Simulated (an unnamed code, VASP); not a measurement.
GaAs in VASP and in the unnamed code

The input POSCAR:

```
GaAs
1.0
    0.0000000000      2.6512506050      2.6512506050
    2.6512506050      0.0000000000      2.6512506050
    2.6512506050      2.6512506050      0.0000000000
Ga As
1 1
Direct
    0.0000000000      0.0000000000      0.0000000000
    0.5000000000      0.5000000000      0.5000000000
```

The input INCAR.step1:

```
SYSTEM = GaAs
PREC     = Accurate       ! precision mode
ENCUT    = 520            ! plane-wave cutoff, eV
EDIFF    = 1E-5           ! SCF threshold, eV
ISMEAR   = 0              ! smearing method
SIGMA    = 0.05           ! smearing width, eV
LREAL    = .FALSE.        ! projectors in reciprocal space
LASPH    = .TRUE.         ! aspherical terms in the spheres
NELM     = 80             ! most SCF steps
ALGO     = Normal         ! electronic algorithm
ISIF     = 2              ! what is computed and relaxed
LWAVE    = .TRUE.         ! write WAVECAR
LCHARG   = .FALSE.        ! write CHGCAR
GGA      = PE             ! functional
NBANDS   = 16             ! bands
```

File INCAR.step2:

```
SYSTEM = GaAs
PREC     = Accurate       ! precision mode
ENCUT    = 520            ! plane-wave cutoff, eV
EDIFF    = 1E-6           ! SCF threshold, eV
ISMEAR   = 0              ! smearing method
SIGMA    = 0.05           ! smearing width, eV
LREAL    = .FALSE.        ! projectors in reciprocal space
LASPH    = .TRUE.         ! aspherical terms in the spheres
NELM     = 80             ! most SCF steps
ALGO     = Normal         ! electronic algorithm
ISIF     = 2              ! what is computed and relaxed
LWAVE    = .FALSE.        ! write WAVECAR
LCHARG   = .FALSE.        ! write CHGCAR
GGA      = PE             ! functional
LHFCALC  = .TRUE.         ! exact exchange
AEXX     = 0.25           ! exact-exchange fraction
PRECFOCK = Normal       
ISTART   = 1            
NBANDS   = 16             ! bands
```

KPOINTS

```
regular mesh
0
G
  6 6 6
  0 0 0
```

Input for the unnamed code:

```yaml
crystal:
  lattice:
    - [0.0, 2.651250605, 2.651250605]
    - [2.651250605, 0.0, 2.651250605]
    - [2.651250605, 2.651250605, 0.0]
  atoms:
    - { symbol: Ga, position: [0.0, 0.0, 0.0] }
    - { symbol: As, position: [0.5, 0.5, 0.5] }
basis:
  ecutwfc: 420
kpoints:
  mp_grid: { grid: [6, 6, 6] }
hamiltonian:
  xc: pbe0
scf:
  occupations: { method: gaussian, width: 0.05 }
output:
  forces: true
  stress: true
  eigenvalues: true
```

Alike in both runs: task single point; functional PBE0; k mesh 6 × 6 × 6; occupations gaussian, width 0.05 eV; no spin polarisation.

```csv
,VASP,unnamed code
version,VASP 6.6.1,unnamed code
potentials or method,"VASP PAW PBE potentials, release 64 (Ga_d, As)","scalar-relativistic, plane waves, PAW"
plane-wave cutoff (eV),520,420
valence electrons in the cell,18,28
```

```csv
,VASP,unnamed code,unnamed code less VASP
gap on the k mesh at the Fermi level (eV),none,none,-
pressure (GPa),0.7,0.9,+0.13
```

A gap of «none» marks a metal or a gap that the smearing closes. VASP's potentials hold 18 valence electrons a cell and the unnamed code's 28, so a difference there can come from the potentials and not from the codes. The unnamed code's warnings: filled band counts differ across k points, stress exchange threshold loose, stress scf threshold loose.

Time and hardware:

- unnamed code: 5.8 s of wall time on 4 threads of an AMD EPYC 9R45 (Zen 5), started by `dft run input.yaml --threads 4 --pin off --max-ram 12288MiB --backend cpu --events-out ev --progress --plain --runs-dir out`.

Each run was timed once on a host shared with other jobs, which can slow it. A run may also have computed things that aren't shown. The unnamed code was a development build. These times show the scale of the cost.
